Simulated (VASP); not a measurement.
Write the native input for VASP 6.6.1 that does the following.

| Item | Value |
| --- | --- |
| Task | single point |
| Functional | PBE |
| Dispersion | D3(BJ) |
| Potentials or basis | VASP PAW PBE potentials, release 64 (Ge_d) |
| Cutoff | 520 eV |
| k mesh | 9 × 9 × 1 |
| Occupations | gaussian, width 0.1 eV |
| Spin | no spin polarisation |
| Dipole correction | yes |
| Further INCAR settings | ALGO = Normal; EDIFF = 1e-07; NBANDS = 36 |

The structure of Ge lies in POSCAR:

```
Ge
1.0
    4.0226895311      0.0000000000      0.0000000000
   -2.0113447656      3.4837513255      0.0000000000
    0.0000000000      0.0000000000     18.8685220517
Ge
4
Direct
    0.3333333333      0.6666666667      0.2747571332
    0.6666666667      0.3333333333      0.2384924472
    0.2222222222      1.6666666667      0.5150653573
    0.5555555556      1.3333333333      0.4788006714
```

This cell differs from its parent crystal: layers slid over each other.

One way to write it, as run:

INCAR

```
ALGO = Normal ; DIPOL = 0.5 0.5 0.377
EDIFF = 1E-7 ; ENCUT = 520
GGA = PE ; IDIPOL = 3
ISIF = 2 ; ISMEAR = 0
IVDW = 12 ; LASPH = T
LCHARG = F ; LDIPOL = T
LREAL = F ; LWAVE = F
NBANDS = 36 ; NELM = 80
PREC = Accurate ; SIGMA = 0.1
```

KPOINTS

```
k-points
0
Gamma
  9 9 1
```

Potentials or basis: VASP PAW PBE potentials, release 64 (Ge_d).

The run is started by

```console
$ cat potpaw_PBE.64/Ge_d/POTCAR > POTCAR
$ mpirun -np 1 vasp_std > vasp.out
```

Results of the run:

The largest force is 0.117 eV/Å and the band gap on the k mesh is 0.54 eV (least direct gap 0.61 eV). The dispersion energy per atom is -0.201 eV.

Caveat: the cell differs from its parent crystal (layers slid over each other).

Run time: 5 min on 1 thread of Intel(R) Xeon(R) 6975P-C (Granite Rapids), with other jobs on the host, peak memory 0.53 GiB.
